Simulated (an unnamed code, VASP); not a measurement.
## Two plane-wave programs on MgSe

```
Mg Se
1.0
    -0.02147    2.83241    2.71547
     2.79243    0.08296    2.61105
     2.79854    2.73409    0.07686
Mg Se
1 1
Direct
  0.00000 0.00000 0.00000
  0.50000 0.50000 0.50000
```

Alike in both runs: task single point; functional PBE; k mesh 4 × 4 × 4; occupations tetrahedron; no spin polarisation.

|  | VASP | unnamed code |
| --- | --- | --- |
| version | VASP 6.6.1 | unnamed code |
| potentials or method | VASP PAW PBE potentials, release 64 (Mg, Se) | scalar-relativistic, plane waves, norm-conserving potentials |
| plane-wave cutoff (eV) | 600 | 1170 |
| valence electrons in the cell | 8 | 26 |

|  | VASP | unnamed code | unnamed code less VASP |
| --- | --- | --- | --- |
| gap on the k mesh at the Fermi level (eV) | 1.33 | 1.35 | +0.017 |
| least direct gap on the mesh (eV) | 2.21 | 2.22 | +0.002 |
| pressure (GPa) | 3.1 | 3.2 | +0.10 |
| traceless stress, the component that is largest in VASP (GPa) | 3.83 | 3.84 | +0.014 |

The functional is the same, so the differences come from potentials, cutoffs and numerics. VASP's potentials hold 8 valence electrons a cell and the unnamed code's 26, so a difference there can come from the potentials and not from the codes. The unnamed code's warnings: band table not solved further, tetrahedron derivatives may miss energy slope.

The k mesh is coarse, so the values compare programs but aren't converged.

How long it took:

- unnamed code: 10 s of wall time on 1 thread (processor not recorded), started by `dft run input.yaml --threads 1 --pin off --max-ram 1331MiB --backend cpu --events-out ev --progress --plain --runs-dir out`.

Each run was timed once on a shared host, so it is rough. A run may also have computed things that aren't shown. The unnamed code was a development build.
